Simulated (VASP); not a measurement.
A run of VASP 6.6.1 is set up as follows.

Contents of INCAR:

```
PREC = Accurate
ENCUT = 500
EDIFF = 1E-6
ISMEAR = 0
SIGMA = 0.01
LREAL = False
LASPH = True
NELM = 120
ALGO = Normal
ISIF = 2
LWAVE = False
LCHARG = False
GGA = PE
NBANDS = 50
GGA_COMPAT = False
```

The input KPOINTS:

```
regular mesh
0
Gamma
  2 6 6
```

POSCAR

```
GeSe
1.0
   11.0103035780      0.0000000000      0.0000000000
    0.0000000000      3.8043313699      0.0000000000
    0.0000000000      0.0000000000      4.5363775434
Ge Se
4 4
Direct
    0.1254375687      0.7500000000      0.8860310502
    0.6254375687      0.7500000000      0.6139689498
    0.3745624313      0.2500000000      0.3860310502
    0.8745624313      0.2500000000      0.1139689498
    0.8516134880      0.7500000000      0.4877997498
    0.3516134880      0.7500000000      0.0122002502
    0.6483865120      0.2500000000      0.9877997498
    0.1483865120      0.2500000000      0.5122002502
```

Potentials or basis: VASP PAW PBE potentials, release 64 (Ge_d, Se).

Command:

```console
$ cat potpaw_PBE.64/Ge_d/POTCAR potpaw_PBE.64/Se/POTCAR > POTCAR
$ mpirun -np 1 vasp_std > vasp.out
```

Q: What does it give for the band gap on the k mesh?

A: 0.82 eV.

Q: What does it give for the pressure?

A: 2.3 GPa.

Q: What does it give for the largest force?

A: 0.286 eV/Å.

Stress tensor (GPa, compression positive):
```
2.24 0.00 0.00
0.00 2.60 0.00
0.00 0.00 2.03
```

A k mesh can miss the band edges.

The PBE single point behind this (8 atoms in its input) needed 6.2 min on one MPI rank of virtual AMD Turin. The host was shared with other jobs, which can slow a run.
